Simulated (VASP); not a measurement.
# CuI (F-43m) in VASP: notebook, part 2 of 3

VASP 6.6.1. The steps go on from the part before.

**3. Single point, r2SCAN**

This run uses another cell than the first one, of 26.24 Å³/atom.

POSCAR

```
CuI
1.0
    0.0000000000      2.9713968859      2.9713968859
    2.9713968859      0.0000000000      2.9713968859
    2.9713968859      2.9713968859      0.0000000000
Cu I
1 1
Direct
    0.7500000000      0.7500000000      0.7500000000
    0.0000000000      0.0000000000      0.0000000000
```

INCAR.step1

```
ALGO     = Normal         # electronic algorithm
EDIFF    = 1E-4           # SCF threshold, eV
ENCUT    = 520            # plane-wave cutoff, eV
GGA      = PE             # functional
ISMEAR   = 0              # smearing method
LASPH    = T              # aspherical terms in the spheres
LCHARG   = F              # write CHGCAR
LREAL    = F              # projectors in reciprocal space
LWAVE    = T              # write WAVECAR
NBANDS   = 16             # bands
NELM     = 60             # most SCF steps
PREC     = Accurate       # precision mode
SIGMA    = 0.01           # smearing width, eV
```

INCAR.step2

```
ALGO     = Normal         # electronic algorithm
EDIFF    = 1E-6           # SCF threshold, eV
ENCUT    = 520            # plane-wave cutoff, eV
ISIF     = 2              # what is computed and relaxed
ISMEAR   = 0              # smearing method
ISTART   = 1            
LASPH    = T              # aspherical terms in the spheres
LCHARG   = F              # write CHGCAR
LMIXTAU  = T            
LREAL    = F              # projectors in reciprocal space
LWAVE    = F              # write WAVECAR
METAGGA  = R2SCAN         # meta-GGA
NBANDS   = 16             # bands
NELM     = 60             # most SCF steps
PREC     = Accurate       # precision mode
SIGMA    = 0.01           # smearing width, eV
```

KPOINTS

```
k-points
0
Gamma
  6 6 6
```

Potentials or basis: VASP PAW PBE potentials, release 64 (Cu, I).

Command:

```
> cat potpaw_PBE.64/Cu/POTCAR potpaw_PBE.64/I/POTCAR > POTCAR
> cp INCAR.step1 INCAR
> mpirun -np 1 vasp_std > vasp.out
> cp INCAR.step2 INCAR
> mpirun -np 1 vasp_std > vasp.out
```

OUTCAR:

```text
EDIFF = 1E-6
   ENCUT = 520
   ISIF = 2
   ISMEAR = 0
   ISTART = 1
   LASPH = T
   LREAL = F
   METAGGA = R2SCAN
   NELM = 60
   PREC = Accurate

 ion  position               nearest neighbor table
   1  0.750  0.750  0.750-   2 2.57   2 2.57   2 2.57   2 2.57
   2  0.000  0.000  0.000-   1 2.57   1 2.57   1 2.57   1 2.57

  LATTYP: Found a face centered cubic cell.
 ALAT       =     5.9427937718

  Lattice vectors:

 A1 = (   0.0000000000,   2.9713968859,   2.9713968859)
 A2 = (   2.9713968859,   0.0000000000,   2.9713968859)
 A3 = (   2.9713968859,   2.9713968859,   0.0000000000)

Analysis of symmetry for initial positions (statically):
=====================================================================
 Subroutine PRICEL returns:
 Original cell was already a primitive cell.

 Routine SETGRP: Setting up the symmetry group for a
 face centered cubic supercell.

 Subroutine GETGRP returns: Found 24 space group operations
 (whereof 24 operations were pure point group operations)
 out of a pool of 48 trial point group operations.

The static configuration has the point symmetry T_d .

Analysis of symmetry for dynamics (positions and initial velocities):
=====================================================================
 Subroutine PRICEL returns:
 Original cell was already a primitive cell.

 Routine SETGRP: Setting up the symmetry group for a
 face centered cubic supercell.

 Subroutine GETGRP returns: Found 24 space group operations
 (whereof 24 operations were pure point group operations)
 out of a pool of 48 trial point group operations.

The dynamic configuration has the point symmetry T_d .

 Subroutine INISYM returns: Found 24 space group operations
 (whereof 24 operations are pure point group operations),
 and found     1 'primitive' translations

----------------------------------------------------------------------------------------

                                     Primitive cell

  volume of cell :      52.4701

  direct lattice vectors                    reciprocal lattice vectors
     0.000000000  2.971396886  2.971396886    -0.168271025  0.168271025  0.168271025
     2.971396886  0.000000000  2.971396886     0.168271025 -0.168271025  0.168271025
     2.971396886  2.971396886  0.000000000     0.168271025  0.168271025 -0.168271025

  length of vectors
     4.202189775  4.202189775  4.202189775     0.291453965  0.291453965  0.291453965

  position of ions in fractional coordinates (direct lattice)
     0.750000000  0.750000000  0.750000000
     0.000000000  0.000000000  0.000000000

  ion indices of the primitive-cell ions
   primitive index   ion index
                 1           1
                 2           2

----------------------------------------------------------------------------------------

 KPOINTS: k-points

Automatic generation of k-mesh.
 Grid dimensions read from file:
 generate k-points for:    6    6    6

 Generating k-lattice:

  Cartesian coordinates                     Fractional coordinates (reciprocal lattice)
    -0.028045171  0.028045171  0.028045171     0.166666667  0.000000000  0.000000000
     0.028045171 -0.028045171  0.028045171     0.000000000  0.166666667  0.000000000
     0.028045171  0.028045171 -0.028045171     0.000000000  0.000000000  0.166666667

  Length of vectors
     0.048575661  0.048575661  0.048575661

  Shift w.r.t. Gamma in fractional coordinates (k-lattice)
     0.000000000  0.000000000  0.000000000

 Subroutine IBZKPT returns following result:
 ===========================================

 Found     16 irreducible k-points:

 Following reciprocal coordinates:
            Coordinates               Weight
  0.000000  0.000000  0.000000      1.000000
  0.166667  0.000000  0.000000      8.000000
  0.333333  0.000000  0.000000      8.000000
  0.500000  0.000000  0.000000      4.000000
  0.166667  0.166667  0.000000      6.000000
  0.333333  0.166667  0.000000     24.000000
[... 8 lines left out ...]
 -0.333333  0.333333  0.166667     24.000000
 -0.333333  0.500000  0.166667     12.000000
   k-points           NKPTS =     16   k-points in BZ     NKDIM =     16   number of bands    NBANDS=     16
   number of dos      NEDOS =    301   number of ions     NIONS =      2
   total plane-waves  NPLWV =  32768
   dimension x,y,z NGX =    32 NGY =   32 NGZ =   32
   dimension x,y,z NGXF=    64 NGYF=   64 NGZF=   64
   ions per type =               1   1
   NGX,Y,Z   is equivalent  to a cutoff of  12.66, 12.66, 12.66 a.u.
   NGXF,Y,Z  is equivalent  to a cutoff of  25.32, 25.32, 25.32 a.u.
 SYSTEM =  unknown system
   PREC   = accura    normal or accurate (medium, high low for compatibility)
   ISTART =      1    job   : 0-new  1-cont  2-samecut
   ICHARG =      0    charge: 1-file 2-atom 10-const
   ISPIN  =      1    spin polarized calculation?
   LNONCOLLINEAR =      F non collinear calculations
   LSORBIT =      F    spin-orbit coupling
   LASPH  =      T    aspherical Exc in radial PAW
   ENCUT  =  520.0 eV  38.22 Ry    6.18 a.u.   7.81  7.81  7.81*2*pi/ulx,y,z
   NELM   =     60;   NELMIN=  2; NELMDL=  0     # of ELM steps
   EDIFF  = 0.1E-05   stopping-criterion for ELM
   LREAL  =      F    real-space projection
   EDIFFG = 0.1E-04   stopping-criterion for IOM
   NSW    =      0    number of steps for IOM
   IBRION =     -1    ionic relax: 0-MD 1-quasi-New 2-CG
   NFREE  =      0    steps in history (QN), initial steepest desc. (CG)
   ISIF   =      2    stress and relaxation
   ISYM   =      2    0-nonsym 1-usesym 2-fastsym
   POTIM  = 0.5000    time-step for ionic-motion
   TEBEG  =    0.0;   TEEND  =   0.0 temperature during run
   PSTRESS=    0.0 pullay stress
   NELECT =      18.0000    total number of electrons
   NUPDOWN=      -1.0000    fix difference up-down
   EMIN   =  10.00;   EMAX   =-10.00  energy-range for DOS
   EFERMI =   0.00;   METHOD = LEGACY
   ISMEAR =     0;   SIGMA  =   0.01  broadening in eV -4-tet -1-fermi 0-gaus
   EFERMI_NEDOS =   21; number of points for ismear=-14 and -15
   IALGO  =     38    algorithm
   IMIX   =      4    mixing-type and parameters
     AMIX     =   0.40;   BMIX     =  1.00
     AMIX_MAG =   1.60;   BMIX_MAG =  1.00
  volume/ion in A,a.u.               =      26.24       177.04
  Fermi-wavevector in a.u.,A,eV,Ry     =   1.146027  2.165678 17.869604  1.313379
  Thomas-Fermi vector in A             =   2.282713
   LORBIT       =      0    0 simple, 1 ext, 2 COOP (PROOUT), +10 PAW based schemes
   METAGGA = R2SCAN    functional components
   LHFCALC =     F    Hartree Fock is set to
   AEXX    =    0.0000 exact exchange contribution
   IVDW    =     0    specifies the selected vdW correction
   LEPSILON=     F    determine dielectric tensor
   LRPA    =     F    only Hartree local field effects (RPA)
 non-spin polarized calculation
 Gauss-broadening in eV      SIGMA  =   0.01
  energy-cutoff  :      520.00
  volume of cell :       52.47
 maximum number of plane-waves:      1428
   NGX = 15   NGY = 15   NGZ = 15

 number of electron      17.9999994 magnetization

 Free energy of the ion-electron system (eV)
  ---------------------------------------------------
  ext. energy  EPLUGINS =         0.00000000
  ---------------------------------------------------
  free energy    TOTEN  =       -35.78071405 eV

  energy without entropy =      -35.78071405  energy(sigma->0) =      -35.78071405

 E-fermi :   5.0178     XC(G=0):  -9.7485

 val. band max:        4.9326994512   @ k =   0.0000   0.0000   0.0000
 cond. band min:       6.7306418146   @ k =   0.0000   0.0000   0.0000
 fundamental gap:      1.7979423634
 Fermi energy:         5.0178461353

 k-point     1 :       0.0000    0.0000    0.0000
  band No.  band energies     occupation
      1      -9.9328      2.00000
      2       0.8455      2.00000
      3       0.8455      2.00000
      4       0.8455      2.00000
      5       2.8318      2.00000
      6       2.8318      2.00000
[... 8 lines left out ...]
     15      15.0387      0.00000
     16      15.0387      0.00000
[... 267 lines left out ...]
 k-point    16 :      -0.3333    0.5000    0.1667
  band No.  band energies     occupation
      1      -9.0203      2.00000
      2      -0.8942      2.00000
      3       0.1539      2.00000
      4       0.6600      2.00000
      5       2.7564      2.00000
      6       2.7756      2.00000
[... 8 lines left out ...]
     15      17.2212      0.00000
     16      17.9181      0.00000

------------------------ aborting loop because EDIFF is reached ----------------------------------------

  FORCE on cell =-STRESS in cart. coord.  units (eV):
  Direction    XX          YY          ZZ          XY          YZ          ZX
  --------------------------------------------------------------------------------------
  -------------------------------------------------------------------------------------
  Total        0.6293872      0.6293872      0.6293872      0.0000000      0.0000000     -0.0000000
  in kB       19.2183679     19.2183679     19.2183679      0.0000000      0.0000000     -0.0000000
  external PRESSURE =      19.2183679 kB  Pullay stress =       0.0000000 kB

 VOLUME and BASIS-vectors are now :
 -----------------------------------------------------------------------------
  energy-cutoff  :      520.00
  volume of cell :       52.47
      direct lattice vectors                 reciprocal lattice vectors
     0.000000000  2.971396886  2.971396886    -0.168271025  0.168271025  0.168271025
     2.971396886  0.000000000  2.971396886     0.168271025 -0.168271025  0.168271025
     2.971396886  2.971396886  0.000000000     0.168271025  0.168271025 -0.168271025

 POSITION                                       TOTAL-FORCE (eV/Angst)
 -----------------------------------------------------------------------------------
      4.45710      4.45710      4.45710        -0.000000     -0.000000     -0.000000
      0.00000      0.00000      0.00000         0.000000      0.000000      0.000000
 -----------------------------------------------------------------------------------
    total drift:                                0.000014      0.000014      0.000014

  FREE ENERGIE OF THE ION-ELECTRON SYSTEM (eV)
  ---------------------------------------------------
  free  energy   TOTEN  =       -35.7807140531 eV

  energy  without entropy=      -35.7807140531  energy(sigma->0) =      -35.78071405
```

It took 38 s on 1 thread of Intel Xeon 8481C, shared host; peak memory 0.19 GiB.

Results:

```
Free energy            : -35.7807 eV
Pressure               : 1.9 GPa
Band gap on the k mesh : 1.80 eV
```

Caveat: the PAW data sets were made with another functional, which shifts forces and pressure a little; spin-orbit coupling is left out, which moves the levels of the heavy elements.

(Continued in part 3 of 3.)
